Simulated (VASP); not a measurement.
# ZrO2 (Fm-3m) in VASP: notebook

ZrO2 is run at these levels: PBE; tasks: single point.

Program: VASP 6.6.1. These are calculated values, not measurements. Logs are shortened: lines on timing, memory, paths and dates and some standing lists are left out, and cuts for length are marked.

## (1) The cell of the first run

Symmetry: Fm-3m, No. 225, cubic system. The conventional cell has a = 5.090 Å, b = 5.090 Å, c = 5.090 Å, α = 90.00°, β = 90.00°, γ = 90.00°. Within 2.9 Å of Zr (site symmetry m-3m) lie 8 O at 2.20 Å. O (site symmetry -43m) has 4 Zr at 2.20 Å and 6 O at 2.55 Å within 2.9 Å.

## (2) Single point, PBE

File INCAR:

```
SYSTEM = ZrO2
PREC     = Accurate       ! precision mode
ENCUT    = 600            ! plane-wave cutoff, eV
EDIFF    = 1E-6           ! SCF threshold, eV
ISMEAR   = 0              ! smearing method
SIGMA    = 0.015          ! smearing width, eV
LREAL    = .False.        ! projectors in reciprocal space
LASPH    = .True.         ! aspherical terms in the spheres
NELM     = 120            ! most SCF steps
ALGO     = Normal         ! electronic algorithm
ISIF     = 2              ! what is computed and relaxed
LWAVE    = .False.        ! write WAVECAR
LCHARG   = .False.        ! write CHGCAR
GGA      = PE             ! functional
NBANDS   = 19             ! bands
GGA_COMPAT= .False.
```

File KPOINTS:

```
regular mesh
0
Gamma
  9 9 9
  0 0 0
```

File POSCAR:

```
ZrO2
1.0
    0.0000000000      2.5450727058      2.5450727058
    2.5450727058      0.0000000000      2.5450727058
    2.5450727058      2.5450727058      0.0000000000
Zr O
1 2
Direct
    0.0000000000      0.0000000000      0.0000000000
    0.7500000000      0.7500000000      0.7500000000
    0.2500000000      0.2500000000      0.2500000000
```

Potentials or basis: VASP PAW PBE potentials, release 64 (Zr_sv, O).

Run with:

```
$ cat potpaw_PBE.64/Zr_sv/POTCAR potpaw_PBE.64/O/POTCAR > POTCAR
$ mpirun -np 1 vasp_std > vasp.out
```

OUTCAR:

```text
SYSTEM = ZrO2
   PREC = Accurate
   ENCUT = 600
   EDIFF = 1E-6
   ISMEAR = 0
   LREAL = .False.
   LASPH = .True.
   NELM = 120
   ISIF = 2
   GGA = PE

 ion  position               nearest neighbor table
   1  0.000  0.000  0.000-   2 2.20   2 2.20   2 2.20   2 2.20   3 2.20   3 2.20   3 2.20   3 2.20

   2  0.750  0.750  0.750-   1 2.20   1 2.20   1 2.20   1 2.20
   3  0.250  0.250  0.250-   1 2.20   1 2.20   1 2.20   1 2.20

  LATTYP: Found a face centered cubic cell.
 ALAT       =     5.0901454116

  Lattice vectors:

 A1 = (   0.0000000000,   2.5450727058,   2.5450727058)
 A2 = (   2.5450727058,   0.0000000000,   2.5450727058)
 A3 = (   2.5450727058,   2.5450727058,   0.0000000000)

Analysis of symmetry for initial positions (statically):
=====================================================================
 Subroutine PRICEL returns:
 Original cell was already a primitive cell.

 Routine SETGRP: Setting up the symmetry group for a
 face centered cubic supercell.

 Subroutine GETGRP returns: Found 48 space group operations
 (whereof 48 operations were pure point group operations)
 out of a pool of 48 trial point group operations.

The static configuration has the point symmetry O_h .

Analysis of symmetry for dynamics (positions and initial velocities):
=====================================================================
 Subroutine PRICEL returns:
 Original cell was already a primitive cell.

 Routine SETGRP: Setting up the symmetry group for a
 face centered cubic supercell.

 Subroutine GETGRP returns: Found 48 space group operations
 (whereof 48 operations were pure point group operations)
 out of a pool of 48 trial point group operations.

The dynamic configuration has the point symmetry O_h .

 Subroutine INISYM returns: Found 48 space group operations
 (whereof 48 operations are pure point group operations),
 and found     1 'primitive' translations

----------------------------------------------------------------------------------------

                                     Primitive cell

  volume of cell :      32.9709

  direct lattice vectors                    reciprocal lattice vectors
     0.000000000  2.545072706  2.545072706    -0.196458042  0.196458042  0.196458042
     2.545072706  0.000000000  2.545072706     0.196458042 -0.196458042  0.196458042
     2.545072706  2.545072706  0.000000000     0.196458042  0.196458042 -0.196458042

  length of vectors
     3.599276338  3.599276338  3.599276338     0.340275310  0.340275310  0.340275310

  position of ions in fractional coordinates (direct lattice)
     0.000000000  0.000000000  0.000000000
     0.750000000  0.750000000  0.750000000
     0.250000000  0.250000000  0.250000000

  ion indices of the primitive-cell ions
   primitive index   ion index
                 1           1
                 2           2
                 3           3

----------------------------------------------------------------------------------------

 KPOINTS: regular mesh

Automatic generation of k-mesh.
 Grid dimensions read from file:
 generate k-points for:    9    9    9

 Generating k-lattice:

  Cartesian coordinates                     Fractional coordinates (reciprocal lattice)
    -0.021828671  0.021828671  0.021828671     0.111111111  0.000000000  0.000000000
     0.021828671 -0.021828671  0.021828671     0.000000000  0.111111111  0.000000000
     0.021828671  0.021828671 -0.021828671     0.000000000  0.000000000  0.111111111

  Length of vectors
     0.037808368  0.037808368  0.037808368

  Shift w.r.t. Gamma in fractional coordinates (k-lattice)
     0.000000000  0.000000000  0.000000000

 Subroutine IBZKPT returns following result:
 ===========================================

 Found     35 irreducible k-points:

 Following reciprocal coordinates:
            Coordinates               Weight
  0.000000  0.000000  0.000000      1.000000
  0.111111  0.000000  0.000000      8.000000
  0.222222  0.000000  0.000000      8.000000
  0.333333  0.000000  0.000000      8.000000
  0.444444  0.000000  0.000000      8.000000
  0.111111  0.111111  0.000000      6.000000
[... 16 lines left out ...]
 -0.333333  0.333333  0.000000     12.000000
  0.444444  0.444444  0.000000      6.000000
 [... further k-points ...]
   k-points           NKPTS =     35   k-points in BZ     NKDIM =     35   number of bands    NBANDS=     19
   number of dos      NEDOS =    301   number of ions     NIONS =      3
   total plane-waves  NPLWV =  27000
   dimension x,y,z NGX =    30 NGY =   30 NGZ =   30
   dimension x,y,z NGXF=    60 NGYF=   60 NGZF=   60
   ions per type =               1   2
   NGX,Y,Z   is equivalent  to a cutoff of  13.86, 13.86, 13.86 a.u.
   NGXF,Y,Z  is equivalent  to a cutoff of  27.71, 27.71, 27.71 a.u.
 SYSTEM =  ZrO2
   PREC   = accura    normal or accurate (medium, high low for compatibility)
   ISTART =      0    job   : 0-new  1-cont  2-samecut
   ICHARG =      2    charge: 1-file 2-atom 10-const
   ISPIN  =      1    spin polarized calculation?
   LNONCOLLINEAR =      F non collinear calculations
   LSORBIT =      F    spin-orbit coupling
   LASPH  =      T    aspherical Exc in radial PAW
   ENCUT  =  600.0 eV  44.10 Ry    6.64 a.u.   7.19  7.19  7.19*2*pi/ulx,y,z
   NELM   =    120;   NELMIN=  2; NELMDL= -5     # of ELM steps
   EDIFF  = 0.1E-05   stopping-criterion for ELM
   LREAL  =      F    real-space projection
   EDIFFG = 0.1E-04   stopping-criterion for IOM
   NSW    =      0    number of steps for IOM
   IBRION =     -1    ionic relax: 0-MD 1-quasi-New 2-CG
   NFREE  =      0    steps in history (QN), initial steepest desc. (CG)
   ISIF   =      2    stress and relaxation
   ISYM   =      2    0-nonsym 1-usesym 2-fastsym
   POTIM  = 0.5000    time-step for ionic-motion
   TEBEG  =    0.0;   TEEND  =   0.0 temperature during run
   PSTRESS=    0.0 pullay stress
   NELECT =      24.0000    total number of electrons
   NUPDOWN=      -1.0000    fix difference up-down
   EMIN   =  10.00;   EMAX   =-10.00  energy-range for DOS
   EFERMI =   0.00;   METHOD = LEGACY
   ISMEAR =     0;   SIGMA  =   0.01  broadening in eV -4-tet -1-fermi 0-gaus
   EFERMI_NEDOS =   21; number of points for ismear=-14 and -15
   IALGO  =     38    algorithm
   IMIX   =      4    mixing-type and parameters
     AMIX     =   0.40;   BMIX     =  1.00
     AMIX_MAG =   1.60;   BMIX_MAG =  1.00
  volume/ion in A,a.u.               =      10.99        74.17
  Fermi-wavevector in a.u.,A,eV,Ry     =   1.472657  2.782919 29.507224  2.168720
  Thomas-Fermi vector in A             =   2.587645
   LORBIT       =      0    0 simple, 1 ext, 2 COOP (PROOUT), +10 PAW based schemes
   GGA     = PE    functional components
   LHFCALC =     F    Hartree Fock is set to
   AEXX    =    0.0000 exact exchange contribution
   IVDW    =     0    specifies the selected vdW correction
   LEPSILON=     F    determine dielectric tensor
   LRPA    =     F    only Hartree local field effects (RPA)
 non-spin polarized calculation
 Gauss-broadening in eV      SIGMA  =   0.01
  energy-cutoff  :      600.00
  volume of cell :       32.97
 maximum number of plane-waves:      1114
 NGX is ok and might be reduce to    30
   NGX = 15   NGY = 15   NGZ = 15

 number of electron      23.9999995 magnetization

 Free energy of the ion-electron system (eV)
  ---------------------------------------------------
  ext. energy  EPLUGINS =         0.00000000
  ---------------------------------------------------
  free energy    TOTEN  =       -28.56593864 eV

  energy without entropy =      -28.56593864  energy(sigma->0) =      -28.56593864

 E-fermi :   7.2918     XC(G=0): -11.7820

 val. band max:        7.1703462653   @ k =  -0.4444   0.4444   0.0000
 cond. band min:      10.5744280459   @ k =   0.0000   0.0000   0.0000
 fundamental gap:      3.4040817806
 Fermi energy:         7.2917891983

 k-point     1 :       0.0000    0.0000    0.0000
  band No.  band energies     occupation
      1     -40.8675      2.00000
      2     -18.6878      2.00000
      3     -18.6878      2.00000
      4     -18.6878      2.00000
      5     -10.9747      2.00000
      6      -8.4183      2.00000
[... 11 lines left out ...]
     18      16.5864      0.00000
     19      21.6060      0.00000

 k-point     2 :       0.1111    0.0000    0.0000
  band No.  band energies     occupation
      1     -40.8621      2.00000
      2     -18.7772      2.00000
      3     -18.6961      2.00000
      4     -18.6961      2.00000
      5     -10.8011      2.00000
      6      -8.5443      2.00000
[... 11 lines left out ...]
     18      16.4029      0.00000
     19      21.3368      0.00000

 k-point     3 :       0.2222    0.0000    0.0000
  band No.  band energies     occupation
      1     -40.8482      2.00000
      2     -18.9905      2.00000
      3     -18.7169      2.00000
      4     -18.7169      2.00000
      5     -10.3956      2.00000
      6      -8.8007      2.00000
[... 11 lines left out ...]
     18      16.1192      0.00000
     19      20.7224      0.00000

 k-point     4 :       0.3333    0.0000    0.0000
  band No.  band energies     occupation
      1     -40.8325      2.00000
      2     -19.2145      2.00000
      3     -18.7404      2.00000
      4     -18.7404      2.00000
      5     -10.0717      2.00000
      6      -8.9091      2.00000
[... 407 lines left out ...]
     18      19.1589      0.00000
     19      21.9893      0.00000

 k-point    23 :      -0.3333    0.3333    0.0000
  band No.  band energies     occupation
      1     -40.8091      2.00000
      2     -19.1800      2.00000
      3     -19.1226      2.00000
      4     -18.8059      2.00000
      5      -9.4305      2.00000
      6      -9.1128      2.00000
[... 11 lines left out ...]
     18      18.7988      0.00000
     19      22.5467      0.00000

 k-point    24 :       0.4444    0.4444    0.0000
  band No.  band energies     occupation
      1     -40.8072      2.00000
      2     -19.4058      2.00000
      3     -18.8566      2.00000
      4     -18.8566      2.00000
      5      -9.6001      2.00000
      6      -8.9299      2.00000
[... 11 lines left out ...]
     18      19.4081      0.00000
     19      22.1641      0.00000

 [... further k-points ...]

------------------------ aborting loop because EDIFF is reached ----------------------------------------

  FORCE on cell =-STRESS in cart. coord.  units (eV):
  Direction    XX          YY          ZZ          XY          YZ          ZX
  --------------------------------------------------------------------------------------
  -------------------------------------------------------------------------------------
  Total        0.7762534      0.7762534      0.7762534      0.0000000     -0.0000000     -0.0000000
  in kB       37.7210292     37.7210292     37.7210292      0.0000000     -0.0000000     -0.0000000
  external PRESSURE =      37.7210292 kB  Pullay stress =       0.0000000 kB

 VOLUME and BASIS-vectors are now :
 -----------------------------------------------------------------------------
  energy-cutoff  :      600.00
  volume of cell :       32.97
      direct lattice vectors                 reciprocal lattice vectors
     0.000000000  2.545072706  2.545072706    -0.196458042  0.196458042  0.196458042
     2.545072706  0.000000000  2.545072706     0.196458042 -0.196458042  0.196458042
     2.545072706  2.545072706  0.000000000     0.196458042  0.196458042 -0.196458042

 POSITION                                       TOTAL-FORCE (eV/Angst)
 -----------------------------------------------------------------------------------
      0.00000      0.00000      0.00000         0.000000      0.000000      0.000000
      3.81761      3.81761      3.81761         0.000000      0.000000      0.000000
      1.27254      1.27254      1.27254        -0.000000     -0.000000     -0.000000
 -----------------------------------------------------------------------------------
    total drift:                                0.000000     -0.000000      0.000000

  FREE ENERGIE OF THE ION-ELECTRON SYSTEM (eV)
  ---------------------------------------------------
  free  energy   TOTEN  =       -28.5659386407 eV

  energy  without entropy=      -28.5659386407  energy(sigma->0) =      -28.56593864
```

Wall time 32 s (1 thread of Intel Xeon 8259CL, shared host); peak memory 0.18 GiB.

What came out:

| Property | Result |
| --- | --- |
| Free energy | -28.5659 eV |
| Pressure | 3.8 GPa |
| Band gap on the k mesh | 3.40 eV (least direct gap 3.88 eV) |

Caveat: the cell stands under pressure; an odd mesh through Γ misses points on the zone boundary, where band edges can lie.

## (3) Single point, PBE

File INCAR:

```
ALGO = Normal ; EDIFF = 1E-6
ENCUT = 600 ; GGA = PE
GGA_COMPAT = False ; ISIF = 2
ISMEAR = 0 ; LASPH = True
LCHARG = True ; LELF = True
LREAL = False ; LVHAR = True
LWAVE = False ; NBANDS = 19
NELM = 120 ; PREC = Accurate
SIGMA = 0.016
```

File KPOINTS:

```
k-points
0
Gamma
  9 9 9
```

POSCAR is that of step 2.

Potentials or basis: VASP PAW PBE potentials, release 64 (Zr_sv, O).

Run with:

```
$ cat potpaw_PBE.64/Zr_sv/POTCAR potpaw_PBE.64/O/POTCAR > POTCAR
$ mpirun -np 1 vasp_std > vasp.out
```

Run time: 32 s. Hardware: 1 thread of Intel Xeon 8259CL, shared host; peak memory 0.18 GiB.

It converged, with:

| Quantity | Value |
| --- | --- |
| Free energy | -28.5659 eV |
| Pressure | 3.8 GPa |
| Band gap on the k mesh | 3.40 eV (least direct gap 3.88 eV) |

Levels at points of the mesh, in eV from the valence-band top:
```csv
k point,band 10,band 11,band 12,band 13,band 14,band 15
"(0.00, 0.00, 0.00)",-0.48,-0.48,-0.48,3.40,3.40,6.63
```

Caveat: the cell stands under pressure; an odd mesh through Γ misses points on the zone boundary, where band edges can lie.

## (4) Single point, PBE

File INCAR:

```
  PREC = Accurate
  ENCUT = 600
  EDIFF = 1E-6
  ISMEAR = 0
  SIGMA = 0.017
  LREAL = False
  LASPH = True
  NELM = 120
  ALGO = Normal
  ISIF = 2
  LWAVE = False
  LCHARG = False
  GGA = PE
  NBANDS = 19
  GGA_COMPAT = False
```

File KPOINTS:

```
regular mesh
0
Gamma
  9 9 9
```

POSCAR is that of step 3.

Run with:

```
$ cat potpaw_PBE.64/Zr_sv/POTCAR potpaw_PBE.64/O/POTCAR > POTCAR
$ mpirun -np 1 vasp_std > vasp.out
```

Wall time 33 s (1 thread of Intel Xeon 8259CL, shared host); peak memory 0.18 GiB.

The run converged. Its results:

```yaml
Free_energy: -28.5659 eV
Pressure: 3.8 GPa
Band_gap_on_the_k_mesh: 3.40 eV (least direct gap 3.88 eV)
```

Levels at points of the mesh, in eV from the valence-band top:
| k point | band 10 | band 11 | band 12 | band 13 | band 14 | band 15 |
| --- | --- | --- | --- | --- | --- | --- |
| (0.00, 0.00, 0.00) | -0.48 | -0.48 | -0.48 | 3.40 | 3.40 | 6.63 |

Caveat: the cell stands under pressure; an odd mesh through Γ misses points on the zone boundary, where band edges can lie.

## (5) Single point, PBE

File INCAR:

```
SYSTEM = ZrO2
PREC     = Accurate       ! precision mode
ENCUT    = 600            ! plane-wave cutoff, eV
EDIFF    = 1E-6           ! SCF threshold, eV
ISMEAR   = 0              ! smearing method
SIGMA    = 0.018000000000000002 ! smearing width, eV
LREAL    = .FALSE.        ! projectors in reciprocal space
LASPH    = .TRUE.         ! aspherical terms in the spheres
NELM     = 120            ! most SCF steps
ALGO     = Normal         ! electronic algorithm
ISIF     = 2              ! what is computed and relaxed
LWAVE    = .FALSE.        ! write WAVECAR
LCHARG   = .FALSE.        ! write CHGCAR
GGA      = PE             ! functional
NBANDS   = 19             ! bands
GGA_COMPAT= .FALSE.
```

File KPOINTS:

```
regular mesh
0
G
  9 9 9
  0 0 0
```

POSCAR is that of step 4.

Potentials or basis: VASP PAW PBE potentials, release 64 (Zr_sv, O).

Run with:

```
$ cat potpaw_PBE.64/Zr_sv/POTCAR potpaw_PBE.64/O/POTCAR > POTCAR
$ mpirun -np 1 vasp_std > vasp.out
```

OUTCAR:

```text
SYSTEM = ZrO2
   PREC = Accurate
   ENCUT = 600
   EDIFF = 1E-6
   ISMEAR = 0
   LREAL = .FALSE.
   LASPH = .TRUE.
   NELM = 120
   ISIF = 2
   GGA = PE

 ion  position               nearest neighbor table
   1  0.000  0.000  0.000-   2 2.20   2 2.20   2 2.20   2 2.20   3 2.20   3 2.20   3 2.20   3 2.20

   2  0.750  0.750  0.750-   1 2.20   1 2.20   1 2.20   1 2.20
   3  0.250  0.250  0.250-   1 2.20   1 2.20   1 2.20   1 2.20

  LATTYP: Found a face centered cubic cell.
 ALAT       =     5.0901454116

[... 721 lines left out ...]

  FORCE on cell =-STRESS in cart. coord.  units (eV):
  Direction    XX          YY          ZZ          XY          YZ          ZX
  --------------------------------------------------------------------------------------
  -------------------------------------------------------------------------------------
  Total        0.7762534      0.7762534      0.7762534     -0.0000000     -0.0000000      0.0000000
  in kB       37.7210293     37.7210293     37.7210293     -0.0000000     -0.0000000      0.0000000
  external PRESSURE =      37.7210293 kB  Pullay stress =       0.0000000 kB

 VOLUME and BASIS-vectors are now :
 -----------------------------------------------------------------------------
  energy-cutoff  :      600.00
  volume of cell :       32.97
      direct lattice vectors                 reciprocal lattice vectors
     0.000000000  2.545072706  2.545072706    -0.196458042  0.196458042  0.196458042
     2.545072706  0.000000000  2.545072706     0.196458042 -0.196458042  0.196458042
     2.545072706  2.545072706  0.000000000     0.196458042  0.196458042 -0.196458042

 POSITION                                       TOTAL-FORCE (eV/Angst)
 -----------------------------------------------------------------------------------
      0.00000      0.00000      0.00000        -0.000000     -0.000000     -0.000000
      3.81761      3.81761      3.81761        -0.000000     -0.000000     -0.000000
      1.27254      1.27254      1.27254         0.000000      0.000000      0.000000
 -----------------------------------------------------------------------------------
    total drift:                                0.000000     -0.000000      0.000000

  FREE ENERGIE OF THE ION-ELECTRON SYSTEM (eV)
  ---------------------------------------------------
  free  energy   TOTEN  =       -28.5659386407 eV

  energy  without entropy=      -28.5659386407  energy(sigma->0) =      -28.56593864
```

OSZICAR:

```text
N       E                     dE             d eps       ncg     rms          rms(c)
DAV:   1     0.200870355769E+03    0.20087E+03   -0.15437E+04  1330   0.144E+03
DAV:   2    -0.246462825903E+02   -0.22552E+03   -0.21924E+03  1638   0.363E+02
DAV:   3    -0.345692317040E+02   -0.99229E+01   -0.98635E+01  1826   0.734E+01
DAV:   4    -0.349013962591E+02   -0.33216E+00   -0.33136E+00  1854   0.100E+01
DAV:   5    -0.349054856519E+02   -0.40894E-02   -0.40883E-02  1596   0.120E+00    0.242E+01
DAV:   6    -0.286616927667E+02    0.62438E+01   -0.23199E+01  1403   0.396E+01    0.837E+00
DAV:   7    -0.285971243011E+02    0.64568E-01   -0.97797E-01  1577   0.776E+00    0.678E+00
DAV:   8    -0.285851326523E+02    0.11992E-01   -0.37108E-01  1459   0.569E+00    0.299E+00
DAV:   9    -0.285648387688E+02    0.20294E-01   -0.58197E-02  1458   0.218E+00    0.340E-01
DAV:  10    -0.285661620025E+02   -0.13232E-02   -0.66216E-03  1543   0.765E-01    0.373E-01
DAV:  11    -0.285659111958E+02    0.25081E-03   -0.90780E-04  1438   0.306E-01    0.497E-02
DAV:  12    -0.285659491935E+02   -0.37998E-04   -0.92280E-05  1526   0.746E-02    0.625E-02
DAV:  13    -0.285659378525E+02    0.11341E-04   -0.41412E-05  1568   0.522E-02    0.746E-03
DAV:  14    -0.285659390285E+02   -0.11760E-05   -0.44562E-06  1510   0.215E-02    0.126E-02
DAV:  15    -0.285659386407E+02    0.38777E-06   -0.10394E-06  1133   0.946E-03
   1 F= -.28565939E+02 E0= -.28565939E+02  d E =-.284572E-23
```

Run time: 31 s. Hardware: 1 thread of Intel Xeon 8259CL, shared host; peak memory 0.18 GiB.

What came out:

- Free energy: -28.5659 eV
- Pressure: 3.8 GPa
- Band gap on the k mesh: 3.40 eV (least direct gap 3.88 eV)

Levels at points of the mesh, in eV from the valence-band top:
| k point | band 10 | band 11 | band 12 | band 13 | band 14 | band 15 |
| --- | --- | --- | --- | --- | --- | --- |
| (0.00, 0.00, 0.00) | -0.48 | -0.48 | -0.48 | 3.40 | 3.40 | 6.63 |

Caveat: the cell stands under pressure; an odd mesh through Γ misses points on the zone boundary, where band edges can lie.

(Continued in part 2 of 2.)
